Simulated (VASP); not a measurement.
# GaN in VASP: single point with LDA

Aim: the single point of GaN with LDA.

Program: VASP 6.6.1. These are calculated values, not measurements. Logs are shortened: lines on timing, memory, paths and dates and some standing lists are left out, and cuts for length are marked.

## Step 1: The cell of the first run

The cell holds a slab with vacuum, 8 atoms: a = 3.152 Å, b = 5.138 Å, c = 19.639 Å, α = 90.00°, β = 90.00°, γ = 90.00°.

## Step 2: Single point, LDA

File POSCAR:

```
GaN
1.0
    3.1516728568      0.0000000000      0.0000000000
    0.0000000000      5.1380245888      0.0000000000
    0.0000000000      0.0000000000     19.6392000000
Ga N
4 4
Direct
    0.0000000000      0.0617967160      0.4073475918
    0.5000000000      0.5617967160      0.4536737962
    0.5000000000      0.0617967160      0.5463262038
    0.0000000000      0.5617967160      0.5926524082
    0.0000000000      0.4382032840      0.4073475918
    0.5000000000      0.9382032840      0.4536737962
    0.5000000000      0.4382032840      0.5463262038
    0.0000000000      0.9382032840      0.5926524082
```

File INCAR.step1:

```
SYSTEM = GaN
PREC = Accurate ; ENCUT = 520
EDIFF = 1E-7 ; ISMEAR = -1
SIGMA = 0.02 ; LREAL = .FALSE.
LASPH = .TRUE. ; NELM = 100
ALGO = Normal ; ISIF = 2
LWAVE = .FALSE. ; LCHARG = .TRUE.
LDIPOL = .TRUE. ; IDIPOL = 3
DIPOL = 0.5 0.5 0.500 ; GGA = CA
NBANDS = 46
```

File KPOINTS.step1:

```
Automatic mesh
0
G
  8 5 1
  0 0 0
```

File INCAR.step2:

```
SYSTEM = GaN
PREC = Accurate ; ENCUT = 520
EDIFF = 1E-7 ; ISMEAR = -5
SIGMA = 0.02 ; LREAL = .FALSE.
LASPH = .TRUE. ; NELM = 100
ALGO = Normal ; ISIF = 2
LWAVE = .FALSE. ; LCHARG = .FALSE.
LDIPOL = .TRUE. ; IDIPOL = 3
DIPOL = 0.5 0.5 0.500 ; GGA = CA
LORBIT = 11 ; NEDOS = 2001
ICHARG = 11
```

File KPOINTS.step2:

```
Automatic mesh
0
G
  12 8 1
  0 0 0
```

Potentials or basis: VASP PAW LDA potentials, release 64 (Ga_d, N).

On the command line:

```bash
$ cat potpaw_LDA.64/Ga_d/POTCAR potpaw_LDA.64/N/POTCAR > POTCAR
$ cp INCAR.step1 INCAR
$ cp KPOINTS.step1 KPOINTS
$ mpirun -np 1 vasp_std > vasp.out
$ cp INCAR.step2 INCAR
$ cp KPOINTS.step2 KPOINTS
$ mpirun -np 1 vasp_std > vasp.out
```

OUTCAR:

```text
SYSTEM = GaN
   PREC = Accurate
   ENCUT = 520
   EDIFF = 1E-7
   ISMEAR = -5
   LREAL = .FALSE.
   LASPH = .TRUE.
   NELM = 100
   ISIF = 2
   GGA = CA
   LORBIT = 11
   ICHARG = 11

 ion  position               nearest neighbor table
   1  0.000  0.062  0.407-   6 1.93   6 1.93   5 1.93
   2  0.500  0.562  0.454-   7 1.93   5 1.93   5 1.93   6 1.93
   3  0.500  0.062  0.546-   6 1.93   8 1.93   8 1.93   7 1.93
   4  0.000  0.562  0.593-   7 1.93   7 1.93   8 1.93
   5  0.000  0.438  0.407-   2 1.93   2 1.93   1 1.93
   6  0.500  0.938  0.454-   3 1.93   1 1.93   1 1.93   2 1.93
   7  0.500  0.438  0.546-   2 1.93   4 1.93   4 1.93   3 1.93
   8  0.000  0.938  0.593-   3 1.93   3 1.93   4 1.93

  LATTYP: Found a simple orthorhombic cell.
 ALAT       =     3.1516728568
 B/A-ratio  =     1.6302531456
 C/A-ratio  =     6.2313574068

  Lattice vectors:

 A1 = (   3.1516728568,   0.0000000000,   0.0000000000)
 A2 = (   0.0000000000,   5.1380245888,   0.0000000000)
 A3 = (   0.0000000000,   0.0000000000,  19.6392000000)

Analysis of symmetry for initial positions (statically):
=====================================================================
 Subroutine PRICEL returns:
 Original cell was already a primitive cell.

 Routine SETGRP: Setting up the symmetry group for a
 simple orthorhombic supercell.

 Subroutine GETGRP returns: Found  4 space group operations
 (whereof  2 operations were pure point group operations)
 out of a pool of  8 trial point group operations.

The static configuration has the point symmetry C_1h.
 The point group associated with its full space group is C_2v.

Analysis of symmetry for dynamics (positions and initial velocities):
=====================================================================
 Subroutine PRICEL returns:
 Original cell was already a primitive cell.

 Routine SETGRP: Setting up the symmetry group for a
 simple orthorhombic supercell.

 Subroutine GETGRP returns: Found  4 space group operations
 (whereof  2 operations were pure point group operations)
 out of a pool of  8 trial point group operations.

The dynamic configuration has the point symmetry C_1h.
 The point group associated with its full space group is C_2v.

 Subroutine INISYM returns: Found  4 space group operations
 (whereof  2 operations are pure point group operations),
 and found     1 'primitive' translations

----------------------------------------------------------------------------------------

                                     Primitive cell

  volume of cell :     318.0249

  direct lattice vectors                    reciprocal lattice vectors
     3.151672857  0.000000000  0.000000000     0.317291815  0.000000000  0.000000000
     0.000000000  5.138024589  0.000000000     0.000000000  0.194627329  0.000000000
     0.000000000  0.000000000 19.639200000     0.000000000  0.000000000  0.050918571

  length of vectors
     3.151672857  5.138024589 19.639200000     0.317291815  0.194627329  0.050918571

  position of ions in fractional coordinates (direct lattice)
     0.000000000  0.061796716  0.407347592
     0.500000000  0.561796716  0.453673796
     0.500000000  0.061796716  0.546326204
     0.000000000  0.561796716  0.592652408
     0.000000000  0.438203284  0.407347592
     0.500000000  0.938203284  0.453673796
     0.500000000  0.438203284  0.546326204
     0.000000000  0.938203284  0.592652408

  ion indices of the primitive-cell ions
   primitive index   ion index
                 1           1
                 2           2
                 3           3
                 4           4
                 5           5
                 6           6
                 7           7
                 8           8

----------------------------------------------------------------------------------------

 KPOINTS: Automatic mesh

Automatic generation of k-mesh.
 Grid dimensions read from file:
 generate k-points for:   12    8    1

 Generating k-lattice:

  Cartesian coordinates                     Fractional coordinates (reciprocal lattice)
     0.026440985  0.000000000  0.000000000     0.083333333  0.000000000  0.000000000
     0.000000000  0.024328416  0.000000000     0.000000000  0.125000000  0.000000000
     0.000000000  0.000000000  0.050918571     0.000000000  0.000000000  1.000000000

  Length of vectors
     0.026440985  0.024328416  0.050918571

  Shift w.r.t. Gamma in fractional coordinates (k-lattice)
     0.000000000  0.000000000  0.000000000

 TETIRR: Found    288 inequivalent tetrahedra from      576

 Subroutine IBZKPT returns following result:
 ===========================================

 Found     35 irreducible k-points:

 Following reciprocal coordinates:
            Coordinates               Weight
  0.000000  0.000000  0.000000      1.000000
  0.083333  0.000000  0.000000      2.000000
  0.166667  0.000000  0.000000      2.000000
  0.250000  0.000000  0.000000      2.000000
  0.333333  0.000000  0.000000      2.000000
  0.416667  0.000000  0.000000      2.000000
[... 16 lines left out ...]
  0.083333  0.375000  0.000000      4.000000
  0.166667  0.375000  0.000000      4.000000
 [... further k-points ...]
   k-points           NKPTS =     35   k-points in BZ     NKDIM =     35   number of bands    NBANDS=     43
   number of dos      NEDOS =   2001   number of ions     NIONS =      8
   total plane-waves  NPLWV = 144000
   dimension x,y,z NGX =    24 NGY =   40 NGZ =  150
   dimension x,y,z NGXF=    48 NGYF=   80 NGZF=  300
   ions per type =               4   4
   NGX,Y,Z   is equivalent  to a cutoff of  12.66, 12.94, 12.70 a.u.
   NGXF,Y,Z  is equivalent  to a cutoff of  25.32, 25.88, 25.40 a.u.
 SYSTEM =  GaN
   PREC   = accura    normal or accurate (medium, high low for compatibility)
   ISTART =      0    job   : 0-new  1-cont  2-samecut
   ICHARG =     11    charge: 1-file 2-atom 10-const
   ISPIN  =      1    spin polarized calculation?
   LNONCOLLINEAR =      F non collinear calculations
   LSORBIT =      F    spin-orbit coupling
   LASPH  =      T    aspherical Exc in radial PAW
   ENCUT  =  520.0 eV  38.22 Ry    6.18 a.u.   5.86  9.55 36.52*2*pi/ulx,y,z
   NELM   =    100;   NELMIN=  2; NELMDL=  0     # of ELM steps
   EDIFF  = 0.1E-06   stopping-criterion for ELM
   LREAL  =      F    real-space projection
   EDIFFG = 0.1E-05   stopping-criterion for IOM
   NSW    =      0    number of steps for IOM
   IBRION =     -1    ionic relax: 0-MD 1-quasi-New 2-CG
   NFREE  =      0    steps in history (QN), initial steepest desc. (CG)
   ISIF   =      2    stress and relaxation
   ISYM   =      2    0-nonsym 1-usesym 2-fastsym
   POTIM  = 0.5000    time-step for ionic-motion
   TEBEG  =    0.0;   TEEND  =   0.0 temperature during run
   PSTRESS=    0.0 pullay stress
   NELECT =      72.0000    total number of electrons
   NUPDOWN=      -1.0000    fix difference up-down
   EMIN   =  10.00;   EMAX   =-10.00  energy-range for DOS
   EFERMI =   0.00;   METHOD = LEGACY
   ISMEAR =    -5;   SIGMA  =   0.02  broadening in eV -4-tet -1-fermi 0-gaus
   EFERMI_NEDOS =   21; number of points for ismear=-14 and -15
   IALGO  =     38    algorithm
   IMIX   =      4    mixing-type and parameters
     AMIX     =   0.40;   BMIX     =  1.00
     AMIX_MAG =   1.60;   BMIX_MAG =  1.00
  volume/ion in A,a.u.               =      39.75       268.27
  Fermi-wavevector in a.u.,A,eV,Ry     =   0.997773  1.885519 13.545307  0.995552
  Thomas-Fermi vector in A             =   2.129952
   LORBIT       =     11    0 simple, 1 ext, 2 COOP (PROOUT), +10 PAW based schemes
   GGA     = CA    functional components
   LHFCALC =     F    Hartree Fock is set to
   AEXX    =    0.0000 exact exchange contribution
   IVDW    =     0    specifies the selected vdW correction
   LEPSILON=     F    determine dielectric tensor
   LRPA    =     F    only Hartree local field effects (RPA)
 non-spin polarized calculation
 Fermi weights with tetrahedron method with Bloechl corrections
  energy-cutoff  :      520.00
  volume of cell :      318.02
 maximum number of plane-waves:      8628
 NGX is ok and might be reduce to    24

 number of electron      71.9999977 magnetization

 dipolmoment           0.000000      0.000000     -0.000000 electrons x Angstroem

 Free energy of the ion-electron system (eV)
  ---------------------------------------------------
  ext. energy  EPLUGINS =         0.00000000
  ---------------------------------------------------
  free energy    TOTEN  =       -50.97515422 eV

  energy without entropy =      -50.97515422  energy(sigma->0) =      -50.97515422

 E-fermi :  -2.1564     XC(G=0):  -4.2868

 val. band max:       -2.1669162679   @ k =   0.0000   0.0000   0.0000
 cond. band min:      -1.7878586339   @ k =   0.0000   0.0000   0.0000
 fundamental gap:      0.3790576340
 Fermi energy:        -2.1564307729

 k-point     1 :       0.0000    0.0000    0.0000
  band No.  band energies     occupation
      1     -18.4288      2.00000
      2     -18.0258      2.00000
      3     -17.1261      2.00000
      4     -17.1142      2.00000
      5     -16.6426      2.00000
      6     -16.6396      2.00000
[... 35 lines left out ...]
     42       3.2990      0.00000
     43       3.3447      0.00000
[... 1017 lines left out ...]
      3     -17.0087      2.00000
      4     -17.0070      2.00000
      5     -16.6569      2.00000
      6     -16.6564      2.00000
[... 35 lines left out ...]
     42       3.7294      0.00000
     43       4.3068      0.00000

 [... further k-points ...]

------------------------ aborting loop because EDIFF is reached ----------------------------------------

 vacuum level on the upper side and lower side of the slab       (xc-potential included)        -0.047        -0.047

  FORCE on cell =-STRESS in cart. coord.  units (eV):
  Direction    XX          YY          ZZ          XY          YZ          ZX
  --------------------------------------------------------------------------------------
  -------------------------------------------------------------------------------------
  Total       -1.0654590     -6.9738668     -2.1140612      0.0000000      0.0000000      0.0000000
  in kB       -5.3676752    -35.1336385    -10.6504273      0.0000000      0.0000000      0.0000000
  external PRESSURE =     -17.0505803 kB  Pullay stress =       0.0000000 kB

 VOLUME and BASIS-vectors are now :
 -----------------------------------------------------------------------------
  energy-cutoff  :      520.00
  volume of cell :      318.02
      direct lattice vectors                 reciprocal lattice vectors
     3.151672857  0.000000000  0.000000000     0.317291815  0.000000000  0.000000000
     0.000000000  5.138024589  0.000000000     0.000000000  0.194627329  0.000000000
     0.000000000  0.000000000 19.639200000     0.000000000  0.000000000  0.050918571

 POSITION                                       TOTAL-FORCE (eV/Angst)
 -----------------------------------------------------------------------------------
      0.00000      0.31751      7.99998         0.000000      1.852456      1.682337
      1.57584      2.88653      8.90979         0.000000     -0.665060     -1.818040
      1.57584      0.31751     10.72941         0.000000     -0.665060      1.818040
      0.00000      2.88653     11.63922         0.000000      1.852456     -1.682337
      0.00000      2.25150      7.99998         0.000000     -0.705088      0.617743
      1.57584      4.82051      8.90979         0.000000     -0.482308     -1.689549
      1.57584      2.25150     10.72941         0.000000     -0.482308      1.689549
      0.00000      4.82051     11.63922         0.000000     -0.705088     -0.617743
 -----------------------------------------------------------------------------------
    total drift:                                0.000000      0.000319     -0.000002

  FREE ENERGIE OF THE ION-ELECTRON SYSTEM (eV)
  ---------------------------------------------------
  free  energy   TOTEN  =       -50.9751542204 eV

  energy  without entropy=      -50.9751542204  energy(sigma->0) =      -50.97515422

 vacuum level on the upper side and lower side of the slab         2.999         2.999

 total charge

# of ion       s       p       d       tot
------------------------------------------
    1        0.853   0.781  10.112  11.746
    2        0.807   0.932  10.192  11.931
    3        0.807   0.932  10.192  11.931
    4        0.853   0.781  10.112  11.746
    5        1.229   2.384   0.000   3.612
    6        1.229   2.475   0.000   3.705
    7        1.229   2.475   0.000   3.705
    8        1.229   2.384   0.000   3.612
--------------------------------------------------
tot          8.235  13.145  40.608  61.988
```

Run time: 23 min. Hardware: 1 thread of Intel Xeon 8259CL, shared host; peak memory 0.5 GiB.

Results:

| Property | Result |
| --- | --- |
| Valence electrons inside the program's atomic spheres | Ga 11.75, 11.93 (each value once); N 3.61, 3.71 (each value once) |
